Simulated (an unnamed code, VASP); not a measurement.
# Ti7W in VASP and in the unnamed code

The input INCAR:

```
ALGO = All
EDIFF = 1E-6
ENCUT = 550
GGA = PE
GGA_COMPAT = False
ISEARCH = 1
ISIF = 2
ISMEAR = 0
KPAR = 4
LASPH = True
LCHARG = True
LREAL = False
LVHAR = True
LWAVE = False
NBANDS = 59
NELM = 300
PREC = Accurate
SIGMA = 0.1
```

The input KPOINTS:

```
k-points
0
Gamma
  4 4 4
```

File POSCAR:

```
Ti7W
1.0
   -3.1071838200      3.1071838200      3.1071838200
    3.1071838200     -3.1071838200      3.1071838200
    3.1071838200      3.1071838200     -3.1071838200
Ti W
7 1
Direct
    0.0000000000      0.5000000000      0.5000000000
    0.5000000000      0.5000000000      0.0000000000
    0.5000000000      0.0000000000      0.5000000000
    0.0000000000      0.0000000000      0.5000000000
    0.0000000000      0.5000000000      0.0000000000
    0.5000000000      0.0000000000      0.0000000000
    0.5000000000      0.5000000000      0.5000000000
    0.0000000000      0.0000000000      0.0000000000
```

Input for the unnamed code:

```yaml
crystal:
  lattice:
    - [-3.10718382, 3.10718382, 3.10718382]
    - [3.10718382, -3.10718382, 3.10718382]
    - [3.10718382, 3.10718382, -3.10718382]
  atoms:
    - { symbol: Ti, position: [0.0, 0.5, 0.5] }
    - { symbol: Ti, position: [0.5, 0.5, 0.0] }
    - { symbol: Ti, position: [0.5, 0.0, 0.5] }
    - { symbol: Ti, position: [0.0, 0.0, 0.5] }
    - { symbol: Ti, position: [0.0, 0.5, 0.0] }
    - { symbol: Ti, position: [0.5, 0.0, 0.0] }
    - { symbol: Ti, position: [0.5, 0.5, 0.5] }
    - { symbol: W, position: [0.0, 0.0, 0.0] }
basis:
  ecutwfc: 420
kpoints:
  mp_grid: { grid: [4, 4, 4] }
hamiltonian:
  xc: pbe
scf:
  occupations: { method: gaussian, width: 0.1 }
  lower_state_search: "off"
output:
  forces: true
  stress: true
  eigenvalues: true
```

Change from the starting cell: species swapped into the Fe7Co type (Im-3m, No. 229).

Alike in both runs: task single point; functional PBE; k mesh 4 × 4 × 4; occupations gaussian, width 0.1 eV; no spin polarisation.

|  | VASP | unnamed code |
| --- | --- | --- |
| version | VASP 6.6.1 | unnamed code |
| potentials or method | VASP PAW PBE potentials, release 64 (Ti_sv, W_sv) | scalar-relativistic, plane waves, PAW |
| plane-wave cutoff (eV) | 550 | 420 |
| valence electrons in the cell | 98 | 98 |

|  | VASP | unnamed code | unnamed code less VASP |
| --- | --- | --- | --- |
| gap on the k mesh at the Fermi level (eV) | none | none | - |
| pressure (GPa) | 17.7 | 18.0 | +0.37 |

A gap of «none» marks a metal or a gap that the smearing closes.

Neither program's run includes spin-orbit coupling.

Time and hardware:

|  | VASP | unnamed code |
| --- | --- | --- |
| wall time | not given | 1.2 s |
| run on | 4 cores (one MPI rank each) | 1 thread |
| processor | AMD EPYC 9R14 (Zen 4) | AMD EPYC 9R45 (Zen 5) |
| launch command | `mpirun -np 4 vasp_std > vasp.out` | `dft run input.yaml --threads 1 --pin off --max-ram 2560MiB --backend cpu --events-out ev --progress --plain --runs-dir out` |

Each time is that of a single run on a shared host, so it is rough. A time includes anything else that the run computed. The unnamed code was a development build. These times show the scale of the cost.
